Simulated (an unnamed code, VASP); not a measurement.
C: VASP beside the unnamed code

```xyz
2
Lattice="0.0000 2.1270 3.3480 1.2280 0.0000 3.3480 1.2280 2.1270 0.0000" Properties=species:S:1:pos:R:3 pbc="T T T"
C     1.2280    0.7090    3.3480
C     1.2280    3.5450    3.3480
```

Alike in both runs: task electric field gradients; functional PBE; k mesh 18 × 18 × 18; occupations fermi-dirac, width 0.05 eV; no spin polarisation.

```csv
,VASP,unnamed code
version,VASP 6.6.1,unnamed code
potentials or method,"VASP PAW PBE potentials, release 64 (C), cutoff 520 eV","all-electron PAW with datasets made for the crystal, scalar-relativistic"
```

The unnamed code gave:

| Item | Value |
| --- | --- |
| pressure (GPa) | 4.5 |
| traceless stress, the component that is largest in VASP (GPa) | -0.57 |
| size of Vzz on the site where it differs most (V/Å²) | 25.9 |

Q: Estimate VASP's values.

A: Pressure (GPa): 5.1; traceless stress, the component that is largest in VASP (GPa): -1.18; size of Vzz on the site where it differs most (V/Å²): 31.1.

The unnamed code ran all-electron here, and VASP with PAW potentials. The unnamed code's warnings: band levels unverified.

How long it took:

- unnamed code: 64 s of wall time on 1 thread of an Arm Neoverse V1, started by `dft run input.yaml --threads 1 --pin off --max-ram 2048MiB --backend cpu --events-out ev --progress --plain --runs-dir out`.

Each time is that of a single run on a host shared with other jobs, which can slow it. A run may also have computed things that aren't shown. The unnamed code was a development build. These times show the scale of the cost.
